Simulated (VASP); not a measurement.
# GaP (F-43m) in VASP: notebook, part 2 of 2

VASP 6.6.1. The steps go on from the part before.

**3. Single point, PBE (20.45 Å³/atom)**

This run uses another cell than the first one, of 20.45 Å³/atom.

Input file INCAR:

```
PREC = Accurate
ENCUT = 500
EDIFF = 1E-6
ISMEAR = 0
SIGMA = 0.01
LREAL = False
LASPH = True
NELM = 120
ALGO = Normal
ISIF = 2
LWAVE = False
LCHARG = False
GGA = PE
NBANDS = 16
GGA_COMPAT = False
```

Input file KPOINTS:

```
regular mesh
0
Gamma
  8 8 8
```

Input file POSCAR:

```
GaP
1.0
    0.0000000000      2.7345032545      2.7345032545
    2.7345032545      0.0000000000      2.7345032545
    2.7345032545      2.7345032545      0.0000000000
Ga P
1 1
Direct
    0.0000000000      0.0000000000      0.0000000000
    0.2500000000      0.2500000000      0.2500000000
```

Potentials or basis: VASP PAW PBE potentials, release 64 (Ga_d, P).

Run with:

```bash
$ cat potpaw_PBE.64/Ga_d/POTCAR potpaw_PBE.64/P/POTCAR > POTCAR
$ mpirun -np 1 vasp_std > vasp.out
```

OUTCAR:

```text
PREC = Accurate
   ENCUT = 500
   EDIFF = 1E-6
   ISMEAR = 0
   LREAL = False
   LASPH = True
   NELM = 120
   ISIF = 2
   GGA = PE

 ion  position               nearest neighbor table
   1  0.000  0.000  0.000-   2 2.37   2 2.37   2 2.37   2 2.37
   2  0.250  0.250  0.250-   1 2.37   1 2.37   1 2.37   1 2.37

  LATTYP: Found a face centered cubic cell.
 ALAT       =     5.4690065090

  Lattice vectors:

 A1 = (   0.0000000000,   2.7345032545,   2.7345032545)
 A2 = (   2.7345032545,   0.0000000000,   2.7345032545)
[... 625 lines left out ...]
      4      -9.8933      2.00000
      5      -9.8814      2.00000
      6      -5.4339      2.00000
[... 8 lines left out ...]
     15      16.5171      0.00000
     16      16.9996      0.00000

 [... further k-points ...]
[... 5 lines left out ...]
  --------------------------------------------------------------------------------------
  -------------------------------------------------------------------------------------
  Total        0.3941226      0.3941226      0.3941226      0.0000000     -0.0000000      0.0000000
  in kB       15.4410422     15.4410422     15.4410422      0.0000000     -0.0000000      0.0000000
  external PRESSURE =      15.4410422 kB  Pullay stress =       0.0000000 kB

 VOLUME and BASIS-vectors are now :
 -----------------------------------------------------------------------------
  energy-cutoff  :      500.00
  volume of cell :       40.89
      direct lattice vectors                 reciprocal lattice vectors
     0.000000000  2.734503254  2.734503254    -0.182848566  0.182848566  0.182848566
     2.734503254  0.000000000  2.734503254     0.182848566 -0.182848566  0.182848566
     2.734503254  2.734503254  0.000000000     0.182848566  0.182848566 -0.182848566

 POSITION                                       TOTAL-FORCE (eV/Angst)
 -----------------------------------------------------------------------------------
      0.00000      0.00000      0.00000         0.000000      0.000000     -0.000000
      1.36725      1.36725      1.36725        -0.000000     -0.000000      0.000000
 -----------------------------------------------------------------------------------
    total drift:                                0.000001      0.000001      0.000001

  FREE ENERGIE OF THE ION-ELECTRON SYSTEM (eV)
  ---------------------------------------------------
  free  energy   TOTEN  =        -9.1213171413 eV

  energy  without entropy=       -9.1213171413  energy(sigma->0) =       -9.12131714
```

OSZICAR:

```text
N       E                     dE             d eps       ncg     rms          rms(c)
DAV:   1     0.839451385739E+02    0.83945E+02   -0.89499E+03   984   0.159E+03
DAV:   2    -0.296317642326E+01   -0.86908E+02   -0.83147E+02  1072   0.319E+02
DAV:   3    -0.928935389710E+01   -0.63262E+01   -0.63097E+01  1152   0.661E+01
DAV:   4    -0.938598699024E+01   -0.96633E-01   -0.96616E-01  1128   0.886E+00
DAV:   5    -0.938776816589E+01   -0.17812E-02   -0.17811E-02  1208   0.109E+00    0.420E+00
DAV:   6    -0.914682056859E+01    0.24095E+00   -0.37844E-01  1448   0.104E+01    0.278E+00
DAV:   7    -0.912045726639E+01    0.26363E-01   -0.93071E-02  1232   0.203E+00    0.111E+00
DAV:   8    -0.912076834133E+01   -0.31107E-03   -0.13180E-02  1096   0.138E+00    0.190E-01
DAV:   9    -0.912117233365E+01   -0.40399E-03   -0.13141E-03  1184   0.497E-01    0.807E-02
DAV:  10    -0.912124578252E+01   -0.73449E-04   -0.11197E-04  1432   0.114E-01    0.399E-02
DAV:  11    -0.912131745350E+01   -0.71671E-04   -0.97902E-05  1088   0.807E-02    0.491E-03
DAV:  12    -0.912131714132E+01    0.31218E-06   -0.26338E-06  1112   0.208E-02
   1 F= -.91213171E+01 E0= -.91213171E+01  d E =-.597619E-58
```

stdout:

```text
POSCAR found type information on POSCAR GaP
 POSCAR found :  2 types and       2 ions
 scaLAPACK will be used
 LDA part: xc-table for (Slater+PW92), standard interpolation
 POSCAR, INCAR and KPOINTS ok, starting setup
 FFT: planning ... GRIDC
 FFT: planning ... GRID_SOFT
 FFT: planning ... GRID
 WAVECAR not read
 entering main loop
```

It took 20 s on 1 thread of Intel Xeon (Emerald Rapids), shared host; peak memory 0.16 GiB.

Results:

* Free energy: -9.1213 eV
* Pressure: 1.5 GPa
* Band gap on the k mesh: 1.64 eV (least direct gap 1.74 eV)

A k mesh can miss the band edges.

**4. Single point, PBE (21.28 Å³/atom)**

This run uses another cell than the first one, of 21.28 Å³/atom.

Changes to INCAR since step 3:

```diff
@@ -11,4 +11,6 @@
 LWAVE = False
-LCHARG = False
+LCHARG = True
 GGA = PE
+LELF = True
+LVHAR = True
 NBANDS = 16
```

KPOINTS is that of step 3.

Input file POSCAR:

```
GaP
1.0
    0.0000000000      2.7712123765      2.7712123765
    2.7712123765      0.0000000000      2.7712123765
    2.7712123765      2.7712123765      0.0000000000
Ga P
1 1
Direct
    0.0000000000      0.0000000000      0.0000000000
    0.2500000000      0.2500000000      0.2500000000
```

Run with:

```bash
$ cat potpaw_PBE.64/Ga_d/POTCAR potpaw_PBE.64/P/POTCAR > POTCAR
$ mpirun -np 1 vasp_std > vasp.out
```

It took 19 s on 1 thread of Intel Xeon 8481C, shared host; peak memory 0.17 GiB.

It converged, with:

| Property | Result |
| --- | --- |
| Free energy | -9.1217 eV |
| Pressure | -1.5 GPa |
| Band gap on the k mesh | 1.42 eV |

Levels at points of the mesh, in eV from the valence-band top:
```
           k point  band 7  band 8  band 9  band 10  band 11  band 12
(0.00, 0.00, 0.00)    0.00    0.00    0.00     1.42     3.90     3.90
(0.50, 0.00, 0.00)   -6.36   -1.05   -1.05     1.52     4.73     4.73
(0.50, 0.50, 0.00)   -6.52   -2.51   -2.51     1.76     1.86    10.22
```

**5. Single point, PBE**

This run uses another cell than the first one, of 20.86 Å³/atom.

Input file INCAR:

```
SYSTEM = GaP
PREC = Accurate
ENCUT = 500
EDIFF = 1E-6
ISMEAR = 0
SIGMA = 0.02
LREAL = .FALSE.
LASPH = .TRUE.
NELM = 120
ALGO = Normal
ISIF = 2
LWAVE = .FALSE.
LCHARG = .TRUE.
GGA = PE
LELF = .TRUE.
LVHAR = .TRUE.
NBANDS = 16
GGA_COMPAT = .FALSE.
```

Input file KPOINTS:

```
regular mesh
0
G
  8 8 8
  0 0 0
```

Input file POSCAR:

```
GaP
1.0
    0.0000000000      2.7529801883      2.7529801883
    2.7529801883      0.0000000000      2.7529801883
    2.7529801883      2.7529801883      0.0000000000
Ga P
1 1
Direct
    0.0000000000      0.0000000000      0.0000000000
    0.2500000000      0.2500000000      0.2500000000
```

Potentials or basis: VASP PAW PBE potentials, release 64 (Ga_d, P).

Run with:

```bash
$ cat potpaw_PBE.64/Ga_d/POTCAR potpaw_PBE.64/P/POTCAR > POTCAR
$ mpirun -np 1 vasp_std > vasp.out
```

OUTCAR:

```text
SYSTEM = GaP
   PREC = Accurate
   ENCUT = 500
   EDIFF = 1E-6
   ISMEAR = 0
   LREAL = .FALSE.
   LASPH = .TRUE.
   NELM = 120
   ISIF = 2
   GGA = PE

 ion  position               nearest neighbor table
   1  0.000  0.000  0.000-   2 2.38   2 2.38   2 2.38   2 2.38
   2  0.250  0.250  0.250-   1 2.38   1 2.38   1 2.38   1 2.38

  LATTYP: Found a face centered cubic cell.
 ALAT       =     5.5059603766

  Lattice vectors:

 A1 = (   0.0000000000,   2.7529801883,   2.7529801883)
 A2 = (   2.7529801883,   0.0000000000,   2.7529801883)
 A3 = (   2.7529801883,   2.7529801883,   0.0000000000)
[... 624 lines left out ...]
      4     -10.0694      2.00000
      5     -10.0584      2.00000
      6      -5.5638      2.00000
[... 8 lines left out ...]
     15      16.2405      0.00000
     16      16.6815      0.00000

 [... further k-points ...]
[... 5 lines left out ...]
  --------------------------------------------------------------------------------------
  -------------------------------------------------------------------------------------
  Total       -0.0189929     -0.0189929     -0.0189929      0.0000000      0.0000000     -0.0000000
  in kB       -0.7292286     -0.7292286     -0.7292286      0.0000000      0.0000000     -0.0000000
  external PRESSURE =      -0.7292286 kB  Pullay stress =       0.0000000 kB

 VOLUME and BASIS-vectors are now :
 -----------------------------------------------------------------------------
  energy-cutoff  :      500.00
  volume of cell :       41.73
      direct lattice vectors                 reciprocal lattice vectors
     0.000000000  2.752980188  2.752980188    -0.181621358  0.181621358  0.181621358
     2.752980188  0.000000000  2.752980188     0.181621358 -0.181621358  0.181621358
     2.752980188  2.752980188  0.000000000     0.181621358  0.181621358 -0.181621358

 POSITION                                       TOTAL-FORCE (eV/Angst)
 -----------------------------------------------------------------------------------
      0.00000      0.00000      0.00000        -0.000000     -0.000000      0.000000
      1.37649      1.37649      1.37649         0.000000      0.000000      0.000000
 -----------------------------------------------------------------------------------
    total drift:                                0.000001      0.000001      0.000001

  FREE ENERGIE OF THE ION-ELECTRON SYSTEM (eV)
  ---------------------------------------------------
  free  energy   TOTEN  =        -9.1254598156 eV

  energy  without entropy=       -9.1254598156  energy(sigma->0) =       -9.12545982
```

OSZICAR:

```text
N       E                     dE             d eps       ncg     rms          rms(c)
DAV:   1     0.805713104533E+02    0.80571E+02   -0.88267E+03   960   0.160E+03
DAV:   2    -0.291114025903E+01   -0.83482E+02   -0.79683E+02  1048   0.309E+02
DAV:   3    -0.928010910718E+01   -0.63690E+01   -0.63461E+01  1168   0.654E+01
DAV:   4    -0.938426498492E+01   -0.10416E+00   -0.10413E+00  1168   0.908E+00
DAV:   5    -0.938624073215E+01   -0.19757E-02   -0.19757E-02  1160   0.110E+00    0.411E+00
DAV:   6    -0.914936840288E+01    0.23687E+00   -0.37835E-01  1416   0.101E+01    0.270E+00
DAV:   7    -0.912455927802E+01    0.24809E-01   -0.89392E-02  1232   0.196E+00    0.109E+00
DAV:   8    -0.912490291888E+01   -0.34364E-03   -0.12971E-02  1088   0.136E+00    0.174E-01
DAV:   9    -0.912530943913E+01   -0.40652E-03   -0.13180E-03  1208   0.505E-01    0.828E-02
DAV:  10    -0.912538618060E+01   -0.76741E-04   -0.11247E-04  1416   0.109E-01    0.418E-02
DAV:  11    -0.912546019010E+01   -0.74009E-04   -0.10237E-04  1104   0.836E-02    0.507E-03
DAV:  12    -0.912545981556E+01    0.37454E-06   -0.28661E-06  1136   0.216E-02
   1 F= -.91254598E+01 E0= -.91254598E+01  d E =-.109561E-31
```

It took 14 s on 1 thread of Intel Xeon 8481C, shared host; peak memory 0.16 GiB.

What came out:

| Property | Result |
| --- | --- |
| Free energy | -9.1255 eV |
| Pressure | -0.1 GPa |
| Band gap on the k mesh | 1.58 eV |

**6. The runs side by side**

```csv
cell,smearing,gap on the mesh (eV),pressure (GPa)
"a = 3.970 Å, angles 60.0°, 2 atoms",gaussian 0.02 eV,1.11,-4.0
"a = 3.867 Å, angles 60.0°, 2 atoms",gaussian 0.01 eV,1.64,1.5
"a = 3.919 Å, angles 60.0°, 2 atoms",gaussian 0.01 eV,1.42,-1.5
"a = 3.893 Å, angles 60.0°, 2 atoms",gaussian 0.02 eV,1.58,-0.1
```

Alike in all rows: task single point; level PBE; potentials or basis VASP PAW PBE potentials, release 64 (Ga_d, P); no spin polarisation; k mesh 8 × 8 × 8; cutoff (eV) 500.

Caveats: the cell stands under tension (at least some runs).

Absolute energies hang on the potentials; compare differences alone.

**7. Comparison with measurements**

Step 5. Against the measured gap of GaP, 2.34 eV (indirect; 10 K; quoted in “Stacking defects in GaP nanowires: Electronic structure and optical properties”, 2018, arxiv:1810.01194), the calculated 1.58 eV is off by -0.76 eV. Spin-orbit coupling on Ga is left out. The value is that of PBE on a finite k mesh, which can miss the band edges, without temperature or zero-point motion. Semilocal functionals fall short of measured gaps as a rule.
